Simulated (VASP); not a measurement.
A run of VASP 6.6.1 is set up as follows.

Contents of INCAR:

```
ALGO = Normal
DIPOL = 0.5 0.5 0.301
EDIFF = 1E-6
ENCUT = 520
GGA = PE
GGA_COMPAT = F
IDIPOL = 3
ISIF = 2
ISMEAR = 1
LASPH = T
LCHARG = F
LDIPOL = T
LREAL = F
LWAVE = F
NBANDS = 28
NELM = 120
NELMDL = -8
PREC = Accurate
SIGMA = 0.128
```

The input KPOINTS:

```
k-points
0
Gamma
  6 6 1
```

File POSCAR:

```
Zr2CO2
1.0
    3.3014734611      0.0000000000      0.0000000000
   -1.6507367305      2.8591598873      0.0000000000
    0.0000000000      0.0000000000     33.2000000000
C Zr O
1 2 2
Direct
    0.0000000000      0.0000000000      0.3012048193
    0.3333333333      0.6666666667      0.3433439490
    0.6666666667      0.3333333333      0.2590656896
    0.6666666667      0.3333333333      0.3706604405
    0.3333333333      0.6666666667      0.2317491980
```

Potentials or basis: VASP PAW PBE potentials, release 64 (C, Zr_sv, O).

Launch:

```sh
$ cat potpaw_PBE.64/C/POTCAR potpaw_PBE.64/Zr_sv/POTCAR potpaw_PBE.64/O/POTCAR > POTCAR
$ mpirun -np 1 vasp_std > vasp.out
```

Question: Predict the largest force.

Answer: 0.213 eV/Å.

Question: Estimate the band gap on the k mesh.

Answer: 0.96 eV (least direct gap 1.81 eV).

Forces on the atoms (eV/Å):
```
C    0.000  0.000  0.000
Zr   0.000  0.000 -0.198
Zr   0.000  0.000  0.198
O    0.000  0.000  0.213
O    0.000  0.000 -0.213
```

Cost: the PBE single point behind this (5 atoms in its input) took 4.6 min on one MPI rank of Intel Xeon (Emerald Rapids). The host was shared with other jobs, which can slow a run.
